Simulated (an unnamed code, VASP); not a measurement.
**Two plane-wave programs on Te2Mo**

INCAR

```
SYSTEM = Te2Mo
  PREC = Accurate
  ENCUT = 600
  EDIFF = 1E-6
  ISMEAR = 0
  SIGMA = 0.02
  LREAL = .False.
  LASPH = .True.
  NELM = 100
  ALGO = Normal
  ISIF = 3
  LWAVE = .False.
  LCHARG = .False.
  GGA = PE
  IBRION = 2
  NSW = 80
  EDIFFG = -0.01
```

Contents of KPOINTS:

```
regular mesh
0
Gamma
  12 12 12
  0 0 0
```

POSCAR

```
Te2Mo
1.0
    1.7772538738      1.0260980025      8.2671603527
   -1.7772538738      1.0260980025      8.2671603527
    0.0000000000     -2.0521960049      8.2671603527
Mo Te
1 2
Direct
    0.9997762244      0.9997762244      0.9997762244
    0.4060857833      0.4060857833      0.4060857833
    0.2601389923      0.2601389923      0.2601389923
```

Input for the unnamed code:

```yaml
crystal:
  lattice:
    - [1.7772538738, 1.0260980025, 8.2671603527]
    - [-1.7772538738, 1.0260980025, 8.2671603527]
    - [0.0, -2.0521960049, 8.2671603527]
  atoms:
    - { symbol: Mo, position: [0.9997762244, 0.9997762244, 0.9997762244] }
    - { symbol: Te, position: [0.4060857833, 0.4060857833, 0.4060857833] }
    - { symbol: Te, position: [0.2601389923, 0.2601389923, 0.2601389923] }
basis:
  ecutwfc: 420
kpoints:
  mp_grid: { grid: [12, 12, 12] }
hamiltonian:
  xc: pbe
scf:
  occupations: { method: gaussian, width: 0.02 }
output:
  forces: true
  stress: true
  eigenvalues: true
relax:
  adjacent_minimum: "off"
  f_tol: 0.01
  max_steps: 60
  cell: { stress_tol: 0.1 }
```

Alike in both runs: task relaxation of cell and atoms; functional PBE; k mesh 12 × 12 × 12; occupations gaussian, width 0.02 eV; no spin polarisation.

```csv
,VASP,unnamed code
version,VASP 6.6.1,unnamed code
potentials or method,"VASP PAW PBE potentials, release 64 (Mo_sv, Te)","scalar-relativistic, plane waves, PAW"
plane-wave cutoff (eV),600,420
valence electrons in the cell,26,46
```

The unnamed code gave:

```
gap on the k mesh at the Fermi level, each at its own relaxed structure (eV)  : 1.07
relaxed volume (Å³/atom)                                                      : 28.86
relaxed length of the cell vector where the two differ most in proportion (Å) : 8.164
```

Task: Estimate VASP's values.

Result: gap on the k mesh at the Fermi level, each at its own relaxed structure (eV): 1.08; relaxed volume (Å³/atom): 30.14; relaxed length of the cell vector where the two differ most in proportion (Å): 8.514.

VASP's potentials hold 26 valence electrons a cell and the unnamed code's 46, so a difference there can come from the potentials and not from the codes.

Spin-orbit coupling is off throughout.

How long it took:

- unnamed code: 221 s of wall time on 1 thread of an Intel Xeon 6975P-C (Granite Rapids), started by `dft run input.yaml --threads 1 --pin off --max-ram 2560MiB --backend cpu --events-out ev --progress --plain --runs-dir out`.

Each time is that of a single run on a shared host, so it is rough. The unnamed code's time covers its whole relaxation, of 9 steps. The unnamed code was a development build.
